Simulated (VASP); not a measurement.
A run of VASP 6.6.1 is set up as follows.

The input INCAR:

```
ALGO     = Normal         # electronic algorithm
DIPOL    = 0.5 0.5 0.294
EDIFF    = 1E-6           # SCF threshold, eV
ENCUT    = 520            # plane-wave cutoff, eV
GGA      = PE             # functional
IDIPOL   = 3            
ISIF     = 2              # what is computed and relaxed
ISMEAR   = 0              # smearing method
LASPH    = True           # aspherical terms in the spheres
LCHARG   = False          # write CHGCAR
LDIPOL   = True         
LREAL    = False          # projectors in reciprocal space
LWAVE    = False          # write WAVECAR
NBANDS   = 19             # bands
NELM     = 80             # most SCF steps
PREC     = Accurate       # precision mode
SIGMA    = 0.01           # smearing width, eV
```

File KPOINTS:

```
k-points
0
Gamma
  6 6 1
```

POSCAR

```
SrCl2
1.0
    4.4315527210      0.0000000000      0.0000000000
   -2.2157763605      3.8378372346      0.0000000000
    0.0000000000      0.0000000000     30.6433977160
Sr Cl
1 2
Direct
    0.0000000000      0.0000000000      0.2937011125
    0.3333333333      0.6666666667      0.3391457155
    0.6666666667      0.3333333333      0.2482565095
```

Potentials or basis: VASP PAW PBE potentials, release 64 (Sr_sv, Cl).

The run is started by

```console
$ cat potpaw_PBE.64/Sr_sv/POTCAR potpaw_PBE.64/Cl/POTCAR > POTCAR
$ mpirun -np 1 vasp_std > vasp.out
```

Question: Estimate the largest force.

Answer: 0.075 eV/Å.

Question: Estimate the band gap on the k mesh.

Answer: 5.81 eV (least direct gap 5.90 eV).

Forces on the atoms (eV/Å):
```
Sr   0.000  0.000  0.000
Cl   0.000  0.000  0.075
Cl   0.000  0.000 -0.075
```

The PBE single point behind this (3 atoms in its input) took 4.1 min (wall time) on one MPI rank of Intel Xeon 8259CL. The host was shared, so the time is rough.
